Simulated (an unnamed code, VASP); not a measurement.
**One calculation of NiS, two programs**

```
Ni S
1.0
     3.38184    0.00000    0.00000
    -1.69092    2.92876    0.00000
     0.00000    0.00000    5.00398
Ni S
2 2
Direct
  0.00000 0.00000 0.01250
  0.00000 0.00000 0.51250
  0.33333 0.66667 0.26250
  0.66667 0.33333 0.76250
```

Alike in both runs: functional LDA; k mesh 15 × 15 × 8; occupations gaussian, width 0.1 eV; no spin polarisation.

The unnamed code relaxed the structure, and its values are those at the end. VASP's run is a single point on that final structure, the one shown.

|  | VASP | unnamed code |
| --- | --- | --- |
| version | VASP 6.6.1 | unnamed code |
| potentials or method | VASP PAW LDA potentials, release 64 (Ni, S) | scalar-relativistic, plane waves, PAW |
| plane-wave cutoff (eV) | 520 | 420 |
| valence electrons in the cell | 32 | 48 |

The unnamed code gave:

* gap on the k mesh at the Fermi level (eV): none
* pressure (GPa): 0.0

Task: Estimate VASP's values.

Result: gap on the k mesh at the Fermi level (eV): none; pressure (GPa): 0.1.

LDA's correlation is that of Perdew and Zunger in VASP and of Perdew and Wang (1992) in the unnamed code. A gap of «none» marks a metal or a gap that the smearing closes. VASP's potentials hold 32 valence electrons a cell and the unnamed code's 48, so a difference there can come from the potentials and not from the codes. The unnamed code's warnings: structure snapped to symmetry.

Run times:

|  | unnamed code | VASP |
| --- | --- | --- |
| wall time | 132 s | not given |
| run on | 1 thread | 1 core |
| processor | Arm Neoverse N1 | AMD EPYC 7R43 (Zen 3) |
| launch command | `dft run input.yaml --threads 1 --pin off --max-ram 2560MiB --backend cpu --events-out ev --progress --plain --runs-dir out` | `mpirun -np 1 vasp_std > vasp.out` |

Each time is that of a single run on a shared host, so it is rough. The unnamed code's time covers its whole relaxation, of 6 steps. The unnamed code was a development build.
